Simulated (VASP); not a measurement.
La2SnO:

```
La Sn O
1.0
     4.55077    0.00000    0.00000
     0.00000    4.55077    0.00000
     0.00000    0.00000    5.00384
La Sn O
2 1 1
Direct
  0.00000 0.50000 0.50000
  0.50000 0.00000 0.50000
  0.50000 0.50000 0.00000
  0.50000 0.50000 0.50000
```

The cell was generated, and may not be a known phase.

```yaml
Program: VASP 6.6.1
Task: relaxation of cell and atoms
Functional: PBE
Potentials_or_basis: VASP PAW PBE potentials, release 64 (La, Sn_d, O)
Cutoff: 600 eV
k_mesh: 3 × 3 × 3
Occupations: gaussian, width 0.15 eV
Spin: no spin polarisation
```

At the start: pressure 15.1 GPa; volume 25.91 Å³/atom.

Question: Where does the relaxation end?

Answer: Over 6 steps the energy falls by 367.1 meV/atom and the volume is 30.06 Å³/atom (+16.0 %); space group P4/mmm (No. 123, to 0.1 Å) before and after.

Step by step:
| step | energy change (eV) | largest force (eV/Å) | pressure (GPa) | volume (Å³) |
| --- | --- | --- | --- | --- |
| 1 | 0.0000 | 0.0000 | 15.10 | 103.63 |
| 2 | -0.9193 | 0.0000 | -6.60 | 143.39 |
| 3 | -1.3591 | 0.0000 | -1.66 | 126.09 |
| 4 | -1.3590 | 0.0000 | -1.46 | 125.62 |
| 5 | -1.4586 | 0.0000 | -0.37 | 121.67 |
| 6 | -1.4685 | 0.0000 | 0.16 | 120.22 |

Final structure:
```xyz
4
Lattice="5.0465 0.0000 0.0000 0.0000 5.0465 0.0000 0.0000 0.0000 4.7208" Properties=species:S:1:pos:R:3 pbc="T T T"
La    0.0000    2.5232    2.3604
La    2.5232    0.0000    2.3604
Sn    2.5232    2.5232    0.0000
O     2.5232    2.5232    2.3604
```

Caveat: the k points lie up to 0.44 Å⁻¹ apart in the final cell, too coarse for converged energies and pressures of a metal; the volume moved by over 15 % at a fixed basis, so the end points are rough.

Timing: the PBE cell relaxation behind this (4 atoms in its input) took 3.4 min (wall time) on one MPI rank of Intel Xeon 8481C. Launch command: `mpirun -np 1 vasp_std > vasp.out`. The host was shared with other jobs, which can slow a run.
